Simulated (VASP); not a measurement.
# CoO (P-6m2) in VASP: further runs

Runs on CoO. Level: LDA+U. Tasks: single point.

All numbers are computed with VASP 6.6.1; they aren't measurements. Logs are shortened: lines on timing, memory, paths and dates and some standing lists are left out, and cuts for length are marked.

## 1. The cell of the first run

Symmetry: P-6m2, No. 187, hexagonal system. The conventional cell has a = 2.856 Å, b = 2.856 Å, c = 2.788 Å, α = 90.00°, β = 90.00°, γ = 120.00°. Within 2.9 Å of Co (site symmetry -6m2) lie 6 O at 2.16 Å and 8 Co at 2.79 to 2.86 Å. O (site symmetry -6m2) has 6 Co at 2.16 Å and 8 O at 2.79 to 2.86 Å within 2.9 Å.

## 2. Single point, LDA+U, collinear spin, ferromagnetic start

Input file INCAR:

```
SYSTEM = CoO
PREC = Accurate ; ENCUT = 600
EDIFF = 1E-6 ; ISMEAR = 0
SIGMA = 0.05 ; LREAL = .False.
LASPH = .True. ; NELM = 200
ALGO = Normal ; ISIF = 2
LWAVE = .False. ; LCHARG = .True.
ISPIN = 2 ; MAGMOM = 2.77 0.38
LORBIT = 11 ; NUPDOWN = 3.0
LMAXMIX = 4 ; LDAU = .True.
LDAUTYPE = 2 ; LDAUL = 2 -1
LDAUU = 2 0 ; LDAUJ = 0 0
LDAUPRINT = 1 ; GGA = CA
LELF = .True. ; LVHAR = .True.
NBANDS = 18 ; GGA_COMPAT = .False.
```

Input file KPOINTS:

```
Automatic mesh
0
Gamma
  8 8 7
  0 0 0
```

Input file POSCAR:

```
CoO
1.0
    2.8562992300      0.0000000000      0.0000000000
   -1.4281496100      2.4736276900      0.0000000000
    0.0000000000      0.0000000000      2.7876065300
Co O
1 1
Direct
    0.0000000000      0.0000000000      0.0000000000
    0.6666666667      0.3333333333      0.5000000000
```

Potentials or basis: VASP PAW LDA potentials, release 64 (Co, O).

Command:

```bash
$ cat potpaw_LDA.64/Co/POTCAR potpaw_LDA.64/O/POTCAR > POTCAR
$ mpirun -np 1 vasp_std > vasp.out
```

OUTCAR:

```text
SYSTEM = CoO
   PREC = Accurate
   ENCUT = 600
   EDIFF = 1E-6
   ISMEAR = 0
   LREAL = .False.
   LASPH = .True.
   NELM = 200
   ISIF = 2
   ISPIN = 2
   LORBIT = 11
   NUPDOWN = 3.0
   GGA = CA

 ion  position               nearest neighbor table
   1  0.000  0.000  0.000-   2 2.16   2 2.16   2 2.16   2 2.16   2 2.16   2 2.16
   2  0.667  0.333  0.500-   1 2.16   1 2.16   1 2.16   1 2.16   1 2.16   1 2.16

  LATTYP: Found a hexagonal cell.
 ALAT       =     2.8562992300
 C/A-ratio  =     0.9759504539

  Lattice vectors:

 A1 = (   2.8562992300,   0.0000000000,   0.0000000000)
 A2 = (  -1.4281496100,   2.4736276900,   0.0000000000)
 A3 = (   0.0000000000,   0.0000000000,   2.7876065300)

Analysis of symmetry for initial positions (statically):
=====================================================================
 Subroutine PRICEL returns:
 Original cell was already a primitive cell.

 Routine SETGRP: Setting up the symmetry group for a
 hexagonal supercell.

 Subroutine GETGRP returns: Found 12 space group operations
 (whereof 12 operations were pure point group operations)
 out of a pool of 24 trial point group operations.

The static configuration has the point symmetry D_3h.

Analysis of symmetry for dynamics (positions and initial velocities):
=====================================================================
 Subroutine PRICEL returns:
 Original cell was already a primitive cell.

 Routine SETGRP: Setting up the symmetry group for a
 hexagonal supercell.

 Subroutine GETGRP returns: Found 12 space group operations
 (whereof 12 operations were pure point group operations)
 out of a pool of 24 trial point group operations.

The dynamic configuration has the point symmetry D_3h.

Analysis of structural, dynamic, and magnetic symmetry:
=====================================================================
 Subroutine PRICEL returns:
 Original cell was already a primitive cell.

 Routine SETGRP: Setting up the symmetry group for a
 hexagonal supercell.

 Subroutine GETGRP returns: Found 12 space group operations
 (whereof 12 operations were pure point group operations)
 out of a pool of 24 trial point group operations.

The overall configuration has the point symmetry D_3h.

 Subroutine INISYM returns: Found 12 space group operations
 (whereof 12 operations are pure point group operations),
 and found     1 'primitive' translations

----------------------------------------------------------------------------------------

                                     Primitive cell

  volume of cell :      19.6956

  direct lattice vectors                    reciprocal lattice vectors
     2.856299230  0.000000000  0.000000000     0.350103375  0.202132277  0.000000000
    -1.428149610  2.473627690  0.000000000     0.000000000  0.404264556  0.000000000
     0.000000000  0.000000000  2.787606530     0.000000000  0.000000000  0.358730685

  length of vectors
     2.856299230  2.856299224  2.787606530     0.404264555  0.404264556  0.358730685

  position of ions in fractional coordinates (direct lattice)
     0.000000000  0.000000000  0.000000000
     0.666666667  0.333333333  0.500000000

  ion indices of the primitive-cell ions
   primitive index   ion index
                 1           1
                 2           2

----------------------------------------------------------------------------------------

 KPOINTS: Automatic mesh

Automatic generation of k-mesh.
 Grid dimensions read from file:
 generate k-points for:    8    8    7

[... 58 lines left out ...]
   LNONCOLLINEAR =      F non collinear calculations
   LSORBIT =      F    spin-orbit coupling
   LASPH  =      T    aspherical Exc in radial PAW
   ENCUT  =  600.0 eV  44.10 Ry    6.64 a.u.   5.70  5.70  5.57*2*pi/ulx,y,z
   NELM   =    200;   NELMIN=  2; NELMDL= -5     # of ELM steps
   EDIFF  = 0.1E-05   stopping-criterion for ELM
   LREAL  =      F    real-space projection
   EDIFFG = 0.1E-04   stopping-criterion for IOM
   NSW    =      0    number of steps for IOM
   IBRION =     -1    ionic relax: 0-MD 1-quasi-New 2-CG
   NFREE  =      0    steps in history (QN), initial steepest desc. (CG)
   ISIF   =      2    stress and relaxation
   ISYM   =      2    0-nonsym 1-usesym 2-fastsym
   POTIM  = 0.5000    time-step for ionic-motion
   TEBEG  =    0.0;   TEEND  =   0.0 temperature during run
   PSTRESS=    0.0 pullay stress
   NELECT =      15.0000    total number of electrons
   NUPDOWN=       3.0000    fix difference up-down
   EMIN   =  10.00;   EMAX   =-10.00  energy-range for DOS
   EFERMI =   0.00;   METHOD = LEGACY
   ISMEAR =     0;   SIGMA  =   0.05  broadening in eV -4-tet -1-fermi 0-gaus
   EFERMI_NEDOS =   21; number of points for ismear=-14 and -15
   IALGO  =     38    algorithm
   IMIX   =      4    mixing-type and parameters
     AMIX     =   0.40;   BMIX     =  1.00
     AMIX_MAG =   1.60;   BMIX_MAG =  1.00
  volume/ion in A,a.u.               =       9.85        66.46
  Fermi-wavevector in a.u.,A,eV,Ry     =   1.495026  2.825189 30.410419  2.235103
  Thomas-Fermi vector in A             =   2.607224
   LORBIT       =     11    0 simple, 1 ext, 2 COOP (PROOUT), +10 PAW based schemes
 LDA+U is selected, type is set to LDAUTYPE =  2
   angular momentum for each species LDAUL =     2   -1
   U (eV)           for each species LDAUU =   2.0  0.0
   J (eV)           for each species LDAUJ =   0.0  0.0
   GGA     = CA    functional components
   LHFCALC =     F    Hartree Fock is set to
   AEXX    =    0.0000 exact exchange contribution
   IVDW    =     0    specifies the selected vdW correction
   LEPSILON=     F    determine dielectric tensor
   LRPA    =     F    only Hartree local field effects (RPA)
 spin polarized calculation
 Gauss-broadening in eV      SIGMA  =   0.05
  energy-cutoff  :      600.00
  volume of cell :       19.70
 maximum number of plane-waves:       670
 NGX is ok and might be reduce to    24

atom =   1  type =  1  l = 2

 onsite density matrix

spin component  1

  0.9631 -0.0000 -0.0000  0.0000 -0.0000
 -0.0000  0.9927 -0.0000  0.0000  0.0000
 -0.0000 -0.0000  0.9584  0.0000 -0.0000
  0.0000  0.0000  0.0000  0.9927  0.0000
 -0.0000  0.0000 -0.0000  0.0000  0.9631

spin component  2

  0.5136  0.0000 -0.0000 -0.0000  0.0000
  0.0000  0.1816 -0.0000  0.0000 -0.0000
 -0.0000 -0.0000  0.8978  0.0000 -0.0000
 -0.0000  0.0000  0.0000  0.1816 -0.0000
  0.0000 -0.0000 -0.0000 -0.0000  0.5136

 occupancies and eigenvectors

  o =  0.1816  v =  0.0000  0.0000  0.0000  0.0000  0.0000 -0.0000  0.9010 -0.0000 -0.4337  0.0000      0.0000  0.0000  0.0000  0.0000  0.0000  0.0000  0.0000  0.0000  0.0000  0.0000
  o =  0.1816  v =  0.0000  0.0000  0.0000  0.0000  0.0000 -0.0000 -0.4337  0.0000 -0.9010 -0.0000      0.0000  0.0000  0.0000  0.0000  0.0000  0.0000  0.0000  0.0000  0.0000  0.0000
  o =  0.5136  v =  0.0000  0.0000  0.0000  0.0000  0.0000 -0.8802 -0.0000 -0.0000  0.0000  0.4746      0.0000  0.0000  0.0000  0.0000  0.0000  0.0000  0.0000  0.0000  0.0000  0.0000
  o =  0.5136  v =  0.0000  0.0000  0.0000  0.0000  0.0000 -0.4746  0.0000 -0.0000  0.0000 -0.8802      0.0000  0.0000  0.0000  0.0000  0.0000  0.0000  0.0000  0.0000  0.0000  0.0000
  o =  0.8978  v =  0.0000  0.0000  0.0000  0.0000  0.0000 -0.0000  0.0000  1.0000  0.0000 -0.0000      0.0000  0.0000  0.0000  0.0000  0.0000  0.0000  0.0000  0.0000  0.0000  0.0000
  o =  0.9584  v =  0.0000  0.0000  1.0000 -0.0000  0.0000  0.0000  0.0000  0.0000  0.0000  0.0000      0.0000  0.0000  0.0000  0.0000  0.0000  0.0000  0.0000  0.0000  0.0000  0.0000
  o =  0.9631  v =  0.4935  0.0000  0.0000 -0.0000 -0.8697  0.0000  0.0000  0.0000  0.0000  0.0000      0.0000  0.0000  0.0000  0.0000  0.0000  0.0000  0.0000  0.0000  0.0000  0.0000
  o =  0.9631  v =  0.8697 -0.0000 -0.0000  0.0000  0.4935  0.0000  0.0000  0.0000  0.0000  0.0000      0.0000  0.0000  0.0000  0.0000  0.0000  0.0000  0.0000  0.0000  0.0000  0.0000
  o =  0.9927  v =  0.0000 -0.9010  0.0000  0.4337 -0.0000  0.0000  0.0000  0.0000  0.0000  0.0000      0.0000  0.0000  0.0000  0.0000  0.0000  0.0000  0.0000  0.0000  0.0000  0.0000
  o =  0.9927  v =  0.0000  0.4337 -0.0000  0.9010  0.0000  0.0000  0.0000  0.0000  0.0000  0.0000      0.0000  0.0000  0.0000  0.0000  0.0000  0.0000  0.0000  0.0000  0.0000  0.0000

 number of electron      15.0000005 magnetization       3.0000140

 Free energy of the ion-electron system (eV)
  ---------------------------------------------------
  ext. energy  EPLUGINS =         0.00000000
  ---------------------------------------------------
  free energy    TOTEN  =       -13.29957317 eV

  energy without entropy =      -13.29764634  energy(sigma->0) =      -13.29860975

 E-fermi :   6.9753     XC(G=0): -12.7878

 val. band max:        6.9744854952   @ k =   0.5000   0.0000   0.1429
 cond. band min:       6.9884004455   @ k =   0.3750   0.0000   0.1429
 fundamental gap:      0.0139149503
 Fermi energy:         6.7839993957

 spin component 1

 k-point     1 :       0.0000    0.0000    0.0000
  band No.  band energies     occupation
      1     -12.4454      1.00000
      2       1.9656      1.00000
      3       1.9656      1.00000
      4       2.5481      1.00000
      5       3.4679      1.00000
      6       3.4679      1.00000
[... 1001 lines left out ...]
     17      36.4408      0.00000
     18      40.3735      0.00000

 [... further k-points ...]
[... 5 lines left out ...]
  --------------------------------------------------------------------------------------
  -------------------------------------------------------------------------------------
  Total       -2.4714474     -2.4714474     -3.4065207     -0.0000000      0.0000000      0.0000000
  in kB     -201.0446157   -201.0446150   -277.1099380     -0.0000004      0.0000000      0.0000000
  external PRESSURE =    -226.3997229 kB  Pullay stress =       0.0000000 kB

 VOLUME and BASIS-vectors are now :
 -----------------------------------------------------------------------------
  energy-cutoff  :      600.00
  volume of cell :       19.70
      direct lattice vectors                 reciprocal lattice vectors
     2.856299230  0.000000000  0.000000000     0.350103375  0.202132277  0.000000000
    -1.428149610  2.473627690  0.000000000     0.000000000  0.404264556  0.000000000
     0.000000000  0.000000000  2.787606530     0.000000000  0.000000000  0.358730685

 POSITION                                       TOTAL-FORCE (eV/Angst)
 -----------------------------------------------------------------------------------
      0.00000      0.00000      0.00000         0.000000      0.000000      0.000000
      1.42815      0.82454      1.39380        -0.000000     -0.000000      0.000000
 -----------------------------------------------------------------------------------
    total drift:                               -0.000000      0.000000      0.000000

  FREE ENERGIE OF THE ION-ELECTRON SYSTEM (eV)
  ---------------------------------------------------
  free  energy   TOTEN  =       -13.2995731728 eV

  energy  without entropy=      -13.2976463352  energy(sigma->0) =      -13.29860975

 total charge

# of ion       s       p       d       tot
------------------------------------------
    1        0.303   0.368   7.134   7.806
    2        1.545   3.371   0.000   4.916
--------------------------------------------------
tot          1.848   3.739   7.134  12.721

 magnetization (x)

# of ion       s       p       d       tot
------------------------------------------
    1        0.007   0.009   2.582   2.599
    2        0.024   0.330   0.000   0.354
--------------------------------------------------
tot          0.031   0.339   2.582   2.952
```

Run time: 29 s. Hardware: 1 thread of Intel Xeon (Emerald Rapids), shared host; peak memory 0.15 GiB.

What came out:

| Property | Result |
| --- | --- |
| Free energy | -13.2996 eV |
| Pressure | -22.6 GPa |
| Net moment | 3.00 μB per cell |
| Site moments | Co +2.60; O +0.35 μB |
| Valence electrons inside the program's atomic spheres | Co 7.81; O 4.92 |

Stress tensor (GPa, compression positive):
```
-20.10   0.00   0.00
  0.00 -20.10   0.00
  0.00   0.00 -27.71
```

Eigenvalues of the final occupation matrices:
```csv
site,spin,trace,eigenvalues
site 1 d,1,4.87,0.96 0.96 0.96 0.99 0.99
site 1 d,2,2.29,0.18 0.18 0.51 0.51 0.90
```

Caveat: the stress differs along the axes, from -28 to -20 GPa; the total moment is fixed, so each spin has its own Fermi level and the state may be an excited one; a cell with one magnetic atom can't hold antiferromagnetic order, which such compounds often take.

## 3. Single point, LDA+U, collinear spin, ferromagnetic start

Input file INCAR:

```
PREC = Accurate
ENCUT = 600
EDIFF = 1E-6
ISMEAR = 0
SIGMA = 0.05
LREAL = False
LASPH = True
NELM = 200
ALGO = Normal
ISIF = 2
LWAVE = False
LCHARG = True
ISPIN = 2
MAGMOM = 2.58 0.26
LORBIT = 11
NUPDOWN = 2.7
LMAXMIX = 4
LDAU = True
LDAUTYPE = 2
LDAUL = 2 -1
LDAUU = 2 0
LDAUJ = 0 0
LDAUPRINT = 1
GGA = CA
LELF = True
LVHAR = True
NBANDS = 18
GGA_COMPAT = False
```

Input file KPOINTS:

```
Automatic mesh
0
Gamma
  8 8 7
```

POSCAR is that of step 2.

Potentials or basis: VASP PAW LDA potentials, release 64 (Co, O).

Command:

```bash
$ cat potpaw_LDA.64/Co/POTCAR potpaw_LDA.64/O/POTCAR > POTCAR
$ mpirun -np 1 vasp_std > vasp.out
```

Wall time 32 s (1 thread of Intel Xeon 8481C, shared host); peak memory 0.15 GiB.

Results (log left out):

```
Free energy                                           : -13.2175 eV
Pressure                                              : -24.1 GPa
Net moment                                            : 2.70 μB per cell
Site moments                                          : Co +2.42; O +0.24 μB
Valence electrons inside the program's atomic spheres : Co 7.83; O 4.90
```

Stress tensor (GPa, compression positive):
```
-21.68   0.00   0.00
  0.00 -21.68   0.00
  0.00   0.00 -28.84
```

Eigenvalues of the final occupation matrices:
```
    site  spin  trace               eigenvalues
site 1 d     1   4.80  0.96 0.96 0.96 0.96 0.96
site 1 d     2   2.39  0.18 0.18 0.56 0.56 0.92
```

Caveat: the stress differs along the axes, from -29 to -22 GPa; the total moment is fixed, so each spin has its own Fermi level and the state may be an excited one; a cell with one magnetic atom can't hold antiferromagnetic order, which such compounds often take. The state reached can hang on the start; a lower one may exist.

## 4. Single point, LDA+U, collinear spin, ferromagnetic start

Input file INCAR:

```
ALGO = Normal ; EDIFF = 1E-6
ENCUT = 600 ; GGA_COMPAT = F
ISIF = 2 ; ISMEAR = 0
ISPIN = 2 ; LASPH = T
LCHARG = F ; LDAU = T
LDAUJ = 0 0 ; LDAUL = 2 -1
LDAUPRINT = 1 ; LDAUTYPE = 2
LDAUU = 2 0 ; LMAXMIX = 4
LORBIT = 11 ; LREAL = F
LWAVE = F ; MAGMOM = 2.77 0.38
NBANDS = 18 ; NELM = 200
PREC = Accurate ; SIGMA = 0.05
```

Input file KPOINTS:

```
k-points
0
Gamma
  8 8 7
```

POSCAR is that of step 3.

Command:

```bash
$ cat potpaw_LDA.64/Co/POTCAR potpaw_LDA.64/O/POTCAR > POTCAR
$ mpirun -np 1 vasp_std > vasp.out
```

Wall time 32 s (1 thread of Intel Xeon 8481C, shared host); peak memory 0.15 GiB.

Results (log left out):

```
Free energy                                           : -13.2996 eV
Pressure                                              : -22.5 GPa
Band gap on the k mesh                                : zero (filled and empty bands overlap)
Net moment                                            : 3.00 μB per cell
Site moments                                          : Co +2.60; O +0.35 μB
Valence electrons inside the program's atomic spheres : Co 7.81; O 4.92
```

Stress tensor (GPa, compression positive):
```
-19.96   0.00   0.00
  0.00 -19.96   0.00
  0.00   0.00 -27.57
```

Levels at points of the mesh, in eV from the Fermi level:
Spin up:
```
           k point  band 5  band 6  band 7  band 8  band 9  band 10  band 11  band 12  band 13  band 14
(0.00, 0.00, 0.00)   -3.51   -3.51   -3.17   -1.01   -1.01     0.81    14.21    16.06    16.06    18.10
(0.50, 0.00, 0.00)   -3.73   -3.64   -2.51   -2.36   -0.66     5.50     8.56    14.37    16.68    16.98
```
Spin down:
```
           k point  band 2  band 3  band 4  band 5  band 6  band 7  band 8  band 9  band 10  band 11
(0.00, 0.00, 0.00)   -3.12   -3.12   -2.84   -2.57    0.94    0.94    1.01    1.01     1.43    14.75
(0.50, 0.00, 0.00)   -6.86   -3.22   -2.71   -2.27    0.08    0.42    0.83    2.23     6.03     9.40
```

Eigenvalues of the final occupation matrices:
```tsv
site	spin	trace	eigenvalues
site 1 d	1	4.87	0.96 0.96 0.96 0.99 0.99
site 1 d	2	2.29	0.18 0.18 0.51 0.51 0.90
```

Caveat: the stress differs along the axes, from -28 to -20 GPa; a cell with one magnetic atom can't hold antiferromagnetic order, which such compounds often take. The state reached can hang on the start; a lower one may exist.

## 5. Overview

| fixed moment (μB) | pressure (GPa) | moment (μB) |
| --- | --- | --- |
| 3.0 | -22.6 | 3.00 |
| 2.7 | -24.1 | 2.70 |
| - | -22.5 | 3.00 |

Alike in all rows: task single point; level LDA+U; potentials or basis VASP PAW LDA potentials, release 64 (Co, O); spin collinear, ferromagnetic start; Co d U = 2.0 eV; cell as given; k mesh 8 × 8 × 7; cutoff (eV) 600; smearing gaussian 0.05 eV.

Caveats: a cell with one magnetic atom can't hold antiferromagnetic order, which such compounds often take; the stress differs along the axes, from -28 to -20 GPa (at least some runs); the total moment is fixed, so each spin has its own Fermi level and the state may be an excited one (at least some runs); the stress differs along the axes, from -29 to -22 GPa (at least some runs).

Total energies depend on the potentials used, so only differences within one code and one set of settings carry meaning.
